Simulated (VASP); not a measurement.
# In3Sb (Pm-3m) in VASP: a series of runs

The runs below take In3Sb through single point, with PBEsol.

All numbers are computed with VASP 6.6.1; they aren't measurements. Logs are shortened: lines on timing, memory, paths and dates and some standing lists are left out, and cuts for length are marked.

## 1. The cell of the first run

The structure is cubic, space group Pm-3m (No. 221). Conventional cell: a = 4.837 Å, b = 4.837 Å, c = 4.837 Å, α = 90.00°, β = 90.00°, γ = 90.00°. Within 4.5 Å of In (site symmetry 4/mmm) lie 8 In at 3.42 Å and 4 Sb at 3.42 Å. Within 4.5 Å of Sb (site symmetry m-3m) lie 12 In at 3.42 Å.

## 2. Single point, PBEsol

INCAR

```
ALGO = Fast
EDIFF = 1E-6
ENCUT = 520
GGA = PS
ISIF = 2
ISMEAR = -1
LASPH = T
LCHARG = F
LREAL = F
LWAVE = F
NBANDS = 30
NELM = 100
PREC = Accurate
SIGMA = 0.1
```

KPOINTS

```
k-points
0
Gamma
  10 10 10
```

POSCAR

```
In3Sb
1.0
    4.8369620000      0.0000000000      0.0000000000
    0.0000000000      4.8369620000      0.0000000000
    0.0000000000      0.0000000000      4.8369620000
In Sb
3 1
Direct
    0.5000000000      0.5000000000      0.0000000000
    0.5000000000      0.0000000000      0.5000000000
    0.0000000000      0.5000000000      0.5000000000
    0.0000000000      0.0000000000      0.0000000000
```

Potentials or basis: VASP PAW PBE potentials, release 64 (In_d, Sb).

Command:

```sh
$ cat potpaw_PBE.64/In_d/POTCAR potpaw_PBE.64/Sb/POTCAR > POTCAR
$ mpirun -np 1 vasp_std > vasp.out
```

OUTCAR:

```text
EDIFF = 1E-6
   ENCUT = 520
   GGA = PS
   ISIF = 2
   ISMEAR = -1
   LASPH = T
   LREAL = F
   NELM = 100
   PREC = Accurate

 ion  position               nearest neighbor table
   1  0.500  0.500  0.000-   2 3.42   3 3.42   4 3.42   2 3.42   3 3.42   2 3.42   4 3.42   2 3.42
                             3 3.42   4 3.42   3 3.42   4 3.42
   2  0.500  0.000  0.500-   1 3.42   3 3.42   4 3.42   1 3.42   4 3.42   1 3.42   3 3.42   1 3.42
                             3 3.42   4 3.42   4 3.42   3 3.42
   3  0.000  0.500  0.500-   1 3.42   2 3.42   4 3.42   1 3.42   4 3.42   2 3.42   4 3.42   4 3.42
                             1 3.42   2 3.42   1 3.42   2 3.42
   4  0.000  0.000  0.000-   1 3.42   2 3.42   3 3.42   2 3.42   3 3.42   1 3.42   3 3.42   3 3.42
                             1 3.42   2 3.42   2 3.42   1 3.42

  LATTYP: Found a simple cubic cell.
 ALAT       =     4.8369620000

  Lattice vectors:

 A1 = (   4.8369620000,   0.0000000000,   0.0000000000)
 A2 = (   0.0000000000,   4.8369620000,   0.0000000000)
 A3 = (   0.0000000000,   0.0000000000,   4.8369620000)

Analysis of symmetry for initial positions (statically):
=====================================================================
 Subroutine PRICEL returns:
 Original cell was already a primitive cell.

 Routine SETGRP: Setting up the symmetry group for a
 simple cubic supercell.

 Subroutine GETGRP returns: Found 48 space group operations
 (whereof 48 operations were pure point group operations)
 out of a pool of 48 trial point group operations.

The static configuration has the point symmetry O_h .

Analysis of symmetry for dynamics (positions and initial velocities):
=====================================================================
 Subroutine PRICEL returns:
 Original cell was already a primitive cell.

 Routine SETGRP: Setting up the symmetry group for a
 simple cubic supercell.

 Subroutine GETGRP returns: Found 48 space group operations
 (whereof 48 operations were pure point group operations)
 out of a pool of 48 trial point group operations.

The dynamic configuration has the point symmetry O_h .

 Subroutine INISYM returns: Found 48 space group operations
 (whereof 48 operations are pure point group operations),
 and found     1 'primitive' translations

----------------------------------------------------------------------------------------

[... 89 lines left out ...]
   ICHARG =      2    charge: 1-file 2-atom 10-const
   ISPIN  =      1    spin polarized calculation?
   LNONCOLLINEAR =      F non collinear calculations
   LSORBIT =      F    spin-orbit coupling
   LASPH  =      T    aspherical Exc in radial PAW
   ENCUT  =  520.0 eV  38.22 Ry    6.18 a.u.   8.99  8.99  8.99*2*pi/ulx,y,z
   NELM   =    100;   NELMIN=  2; NELMDL= -5     # of ELM steps
   EDIFF  = 0.1E-05   stopping-criterion for ELM
   LREAL  =      F    real-space projection
   EDIFFG = 0.1E-04   stopping-criterion for IOM
   NSW    =      0    number of steps for IOM
   IBRION =     -1    ionic relax: 0-MD 1-quasi-New 2-CG
   NFREE  =      0    steps in history (QN), initial steepest desc. (CG)
   ISIF   =      2    stress and relaxation
   ISYM   =      2    0-nonsym 1-usesym 2-fastsym
   POTIM  = 0.5000    time-step for ionic-motion
   TEBEG  =    0.0;   TEEND  =   0.0 temperature during run
   PSTRESS=    0.0 pullay stress
   NELECT =      44.0000    total number of electrons
   NUPDOWN=      -1.0000    fix difference up-down
   EMIN   =  10.00;   EMAX   =-10.00  energy-range for DOS
   EFERMI =   0.00;   METHOD = LEGACY
   ISMEAR =    -1;   SIGMA  =   0.10  broadening in eV -4-tet -1-fermi 0-gaus
   EFERMI_NEDOS =   21; number of points for ismear=-14 and -15
   IALGO  =     68    algorithm
   IMIX   =      4    mixing-type and parameters
     AMIX     =   0.40;   BMIX     =  1.00
     AMIX_MAG =   1.60;   BMIX_MAG =  1.00
  volume/ion in A,a.u.               =      28.29       190.92
  Fermi-wavevector in a.u.,A,eV,Ry     =   1.194867  2.257972 19.425148  1.427708
  Thomas-Fermi vector in A             =   2.330847
   LORBIT       =      0    0 simple, 1 ext, 2 COOP (PROOUT), +10 PAW based schemes
   GGA     = PS    functional components
   LHFCALC =     F    Hartree Fock is set to
   AEXX    =    0.0000 exact exchange contribution
   IVDW    =     0    specifies the selected vdW correction
   LEPSILON=     F    determine dielectric tensor
   LRPA    =     F    only Hartree local field effects (RPA)
 non-spin polarized calculation
 RMM-DIIS sequential band-by-band and
  energy-cutoff  :      520.00
  volume of cell :      113.17
 maximum number of plane-waves:      3112
 NGX is ok and might be reduce to    36

 number of electron      43.9999994 magnetization

 Free energy of the ion-electron system (eV)
  ---------------------------------------------------
  ext. energy  EPLUGINS =         0.00000000
  ---------------------------------------------------
  free energy    TOTEN  =       -13.38078385 eV

  energy without entropy =      -13.30962487  energy(sigma->0) =      -13.34520436

 E-fermi :   6.6722     XC(G=0): -10.0503

 val. band max:        6.6511944844   @ k =   0.2000   0.2000   0.2000
 cond. band min:       6.7296819350   @ k =   0.5000   0.3000   0.1000
 fundamental gap:      0.0784874506
 Fermi energy:         6.6722096648

 k-point     1 :       0.0000    0.0000    0.0000
  band No.  band energies     occupation
      1      -7.8162      2.00000
      2      -7.8153      2.00000
      3      -7.8153      2.00000
      4      -7.8153      2.00000
      5      -7.6870      2.00000
      6      -7.6870      2.00000
[... 781 lines left out ...]
     29      11.7081      0.00000
     30      13.7222      0.00000

 [... further k-points ...]
[... 5 lines left out ...]
  --------------------------------------------------------------------------------------
  -------------------------------------------------------------------------------------
  Total       -1.9314660     -1.9314660     -1.9314660      0.0000000      0.0000000      0.0000000
  in kB      -27.3451074    -27.3451074    -27.3451074      0.0000000      0.0000000      0.0000000
  external PRESSURE =     -27.3451074 kB  Pullay stress =       0.0000000 kB

 VOLUME and BASIS-vectors are now :
 -----------------------------------------------------------------------------
  energy-cutoff  :      520.00
  volume of cell :      113.17
      direct lattice vectors                 reciprocal lattice vectors
     4.836962000  0.000000000  0.000000000     0.206741339  0.000000000  0.000000000
     0.000000000  4.836962000  0.000000000     0.000000000  0.206741339  0.000000000
     0.000000000  0.000000000  4.836962000     0.000000000  0.000000000  0.206741339

 POSITION                                       TOTAL-FORCE (eV/Angst)
 -----------------------------------------------------------------------------------
      2.41848      2.41848      0.00000         0.000000      0.000000      0.000000
      2.41848      0.00000      2.41848         0.000000      0.000000      0.000000
      0.00000      2.41848      2.41848         0.000000      0.000000      0.000000
      0.00000      0.00000      0.00000         0.000000      0.000000      0.000000
 -----------------------------------------------------------------------------------
    total drift:                                0.000000      0.000000      0.000000

  FREE ENERGIE OF THE ION-ELECTRON SYSTEM (eV)
  ---------------------------------------------------
  free  energy   TOTEN  =       -13.3807838482 eV

  energy  without entropy=      -13.3096248741  energy(sigma->0) =      -13.34520436
```

OSZICAR:

```text
N       E                     dE             d eps       ncg     rms          rms(c)
DAV:   1     0.389233051712E+03    0.38923E+03   -0.20325E+04  3360   0.179E+03
DAV:   2     0.226515241230E+02   -0.36658E+03   -0.35940E+03  3396   0.432E+02
DAV:   3    -0.120763202614E+02   -0.34728E+02   -0.34104E+02  4072   0.153E+02
DAV:   4    -0.134358257155E+02   -0.13595E+01   -0.13573E+01  3880   0.328E+01
DAV:   5    -0.135109034235E+02   -0.75078E-01   -0.75072E-01  5004   0.646E+00    0.372E+00
RMM:   6    -0.133978012802E+02    0.11310E+00   -0.21161E-01  3695   0.457E+00    0.200E+00
RMM:   7    -0.133817004188E+02    0.16101E-01   -0.58441E-02  4144   0.189E+00    0.623E-01
RMM:   8    -0.133803317013E+02    0.13687E-02   -0.13684E-02  4488   0.110E+00    0.128E-01
RMM:   9    -0.133807191428E+02   -0.38744E-03   -0.45272E-03  5416   0.421E-01    0.148E-01
RMM:  10    -0.133809449130E+02   -0.22577E-03   -0.18666E-03  3901   0.489E-01    0.205E-01
RMM:  11    -0.133807472738E+02    0.19764E-03   -0.92664E-04  4133   0.362E-01    0.177E-02
RMM:  12    -0.133807800811E+02   -0.32807E-04   -0.34330E-04  5219   0.102E-01    0.234E-02
RMM:  13    -0.133807848270E+02   -0.47459E-05   -0.44830E-05  5248   0.417E-02    0.464E-02
RMM:  14    -0.133807838445E+02    0.98250E-06   -0.11715E-05  3743   0.178E-02    0.141E-02
RMM:  15    -0.133807838482E+02   -0.36944E-08   -0.23535E-06  2203   0.131E-02
   1 F= -.13380784E+02 E0= -.13345204E+02  d E =-.711590E-01
```

Wall time 60 s (1 thread of Intel Xeon 6975P-C (Granite Rapids), shared host); peak memory 0.31 GiB.

Results:

```yaml
Free_energy: -13.3808 eV
Pressure: -2.7 GPa
Band_gap_on_the_k_mesh: zero (bands 22 and 23 overlap by 3.53 eV)
```

Levels at points of the mesh, in eV from the Fermi level:
```tsv
k point	band 19	band 20	band 21	band 22	band 23	band 24	band 25	band 26
(0.00, 0.00, 0.00)	-2.75	-2.75	-2.31	-2.31	2.33	2.33	2.33	3.88
(0.50, 0.00, 0.00)	-1.76	-1.47	-1.47	-0.13	-0.13	0.24	1.14	4.43
(0.50, 0.50, 0.00)	-5.60	-0.51	-0.06	0.35	0.35	1.41	1.61	1.61
(0.50, 0.50, 0.50)	-4.34	-3.87	-3.87	-3.87	-3.03	5.30	5.30	5.30
```

Caveat: the PAW data sets were made with another functional, which shifts forces and pressure a little; spin-orbit coupling is left out, which moves the levels of the heavy elements.

## 3. Single point, PBEsol

INCAR

```
SYSTEM = In3Sb
  PREC = Accurate
  ENCUT = 520
  EDIFF = 1E-6
  ISMEAR = -1
  SIGMA = 0.5
  LREAL = .FALSE.
  LASPH = .TRUE.
  NELM = 100
  ALGO = Fast
  ISIF = 2
  LWAVE = .FALSE.
  LCHARG = .FALSE.
  GGA = PS
  NBANDS = 30
```

KPOINTS

```
regular mesh
0
G
  10 10 10
  0 0 0
```

POSCAR is that of step 2.

Potentials or basis: VASP PAW PBE potentials, release 64 (In_d, Sb).

Command:

```sh
$ cat potpaw_PBE.64/In_d/POTCAR potpaw_PBE.64/Sb/POTCAR > POTCAR
$ mpirun -np 1 vasp_std > vasp.out
```

Wall time 65 s (1 thread of Intel Xeon 6975P-C (Granite Rapids), shared host); peak memory 0.31 GiB.

The run converged. Its results:

```
Free energy            : -14.1863 eV
Pressure               : -2.1 GPa
Band gap on the k mesh : zero (bands 22 and 23 overlap by 3.47 eV)
```

Levels at points of the mesh, in eV from the Fermi level:
| k point | band 20 | band 21 | band 22 | band 23 | band 24 | band 25 |
| --- | --- | --- | --- | --- | --- | --- |
| (0.00, 0.00, 0.00) | -2.83 | -2.36 | -2.36 | 2.26 | 2.26 | 2.26 |
| (0.50, 0.00, 0.00) | -1.57 | -1.57 | -0.18 | -0.18 | 0.16 | 1.06 |
| (0.50, 0.50, 0.00) | -0.63 | -0.13 | 0.26 | 0.26 | 1.37 | 1.54 |
| (0.50, 0.50, 0.50) | -3.95 | -3.95 | -3.95 | -3.05 | 5.20 | 5.20 |

Caveat: so wide a smearing shifts energies and pressures; the PAW data sets were made with another functional, which shifts forces and pressure a little; spin-orbit coupling is left out, which moves the levels of the heavy elements.

## 4. Single point, PBEsol

INCAR

```
SYSTEM = In3Sb
ALGO     = Fast           ! electronic algorithm
EDIFF    = 1E-7           ! SCF threshold, eV
ENCUT    = 520            ! plane-wave cutoff, eV
GGA      = PS             ! functional
ISIF     = 2              ! what is computed and relaxed
ISMEAR   = 1              ! smearing method
LASPH    = .TRUE.         ! aspherical terms in the spheres
LCHARG   = .TRUE.         ! write CHGCAR
LELF     = .TRUE.         ! ELF
LREAL    = .FALSE.        ! projectors in reciprocal space
LVHAR    = .TRUE.       
LWAVE    = .FALSE.        ! write WAVECAR
NBANDS   = 30             ! bands
NELM     = 100            ! most SCF steps
PREC     = Accurate       ! precision mode
SIGMA    = 0.01           ! smearing width, eV
```

KPOINTS

```
k-points
0
G
  10 10 10
  0 0 0
```

POSCAR is that of step 3.

Command:

```sh
$ cat potpaw_PBE.64/In_d/POTCAR potpaw_PBE.64/Sb/POTCAR > POTCAR
$ mpirun -np 1 vasp_std > vasp.out
```

Wall time 70 s (1 thread of Intel Xeon 6975P-C (Granite Rapids), shared host); peak memory 0.31 GiB.

Results (log left out):

* Free energy: -13.3415 eV
* Pressure: -2.7 GPa
* Band gap on the k mesh: zero (bands 22 and 23 overlap by 3.54 eV)

Levels at points of the mesh, in eV from the Fermi level:
```tsv
k point	band 18	band 19	band 20	band 21	band 22	band 23	band 24	band 25	band 26	band 27
(0.00, 0.00, 0.00)	-2.70	-2.70	-2.70	-2.26	-2.26	2.38	2.38	2.38	3.93	3.93
(0.50, 0.00, 0.00)	-3.80	-1.71	-1.41	-1.41	-0.08	-0.08	0.28	1.19	4.48	4.58
(0.50, 0.50, 0.00)	-5.79	-5.56	-0.46	-0.01	0.40	0.40	1.45	1.66	1.66	1.93
(0.50, 0.50, 0.50)	-4.29	-4.29	-3.81	-3.81	-3.81	-2.99	5.35	5.35	5.35	7.91
```

Caveat: the PAW data sets were made with another functional, which shifts forces and pressure a little; spin-orbit coupling is left out, which moves the levels of the heavy elements.

## 5. Single point, PBEsol

INCAR

```
PREC = Accurate ; ENCUT = 520
EDIFF = 1E-6 ; ISMEAR = 0
SIGMA = 0.1 ; LREAL = F
LASPH = T ; NELM = 60
ALGO = Fast ; ISIF = 2
LWAVE = F ; LCHARG = T
GGA = PS ; LELF = T
LVHAR = T ; NBANDS = 30
```

KPOINTS

```
regular mesh
0
Gamma
  14 14 14
```

POSCAR is that of step 4.

Command:

```sh
$ cat potpaw_PBE.64/In_d/POTCAR potpaw_PBE.64/Sb/POTCAR > POTCAR
$ mpirun -np 1 vasp_std > vasp.out
```

Wall time 5.8 min (1 thread of Oxide Virtual Turin-like, shared host); peak memory 0.42 GiB.

It converged, with:

```yaml
Free_energy: -13.3517 eV
Pressure: -2.8 GPa
Band_gap_on_the_k_mesh: zero (bands 22 and 23 overlap by 3.52 eV)
```

Levels at points of the mesh, in eV from the Fermi level:
| k point | band 18 | band 19 | band 20 | band 21 | band 22 | band 23 | band 24 | band 25 | band 26 | band 27 |
| --- | --- | --- | --- | --- | --- | --- | --- | --- | --- | --- |
| (0.00, 0.00, 0.00) | -2.76 | -2.76 | -2.76 | -2.32 | -2.32 | 2.33 | 2.33 | 2.33 | 3.87 | 3.87 |
| (0.50, 0.00, 0.00) | -3.85 | -1.77 | -1.47 | -1.47 | -0.14 | -0.14 | 0.23 | 1.13 | 4.42 | 4.53 |
| (0.50, 0.50, 0.00) | -5.84 | -5.61 | -0.51 | -0.06 | 0.34 | 0.34 | 1.40 | 1.60 | 1.60 | 1.88 |
| (0.50, 0.50, 0.50) | -4.35 | -4.35 | -3.87 | -3.87 | -3.87 | -3.04 | 5.29 | 5.29 | 5.29 | 7.85 |

Caveat: the PAW data sets were made with another functional, which shifts forces and pressure a little; spin-orbit coupling is left out, which moves the levels of the heavy elements.

## 6. Summary

```csv
k mesh,smearing,further INCAR settings,gap on the mesh (eV),pressure (GPa)
10 × 10 × 10,fermi-dirac 0.1 eV,ALGO = Fast; EDIFF = 1e-06; NBANDS = 30,none,-2.7
10 × 10 × 10,fermi-dirac 0.5 eV,ALGO = Fast; EDIFF = 1e-06; NBANDS = 30,none,-2.1
10 × 10 × 10,methfessel-paxton 0.01 eV,ALGO = Fast; EDIFF = 1e-07; NBANDS = 30,none,-2.7
14 × 14 × 14,gaussian 0.1 eV,ALGO = Fast; EDIFF = 1e-06; NBANDS = 30,none,-2.8
```

Alike in all rows: task single point; level PBEsol; potentials or basis VASP PAW PBE potentials, release 64 (In_d, Sb); no spin polarisation; cell as given; cutoff (eV) 520.

Caveats: the PAW data sets were made with another functional, which shifts forces and pressure a little; spin-orbit coupling is left out, which moves the levels of the heavy elements; so wide a smearing shifts energies and pressures (at least some runs).

Absolute energies hang on the potentials; compare differences alone.

The gap in the log of VASP goes by the Fermi energy; the results here count the filled bands.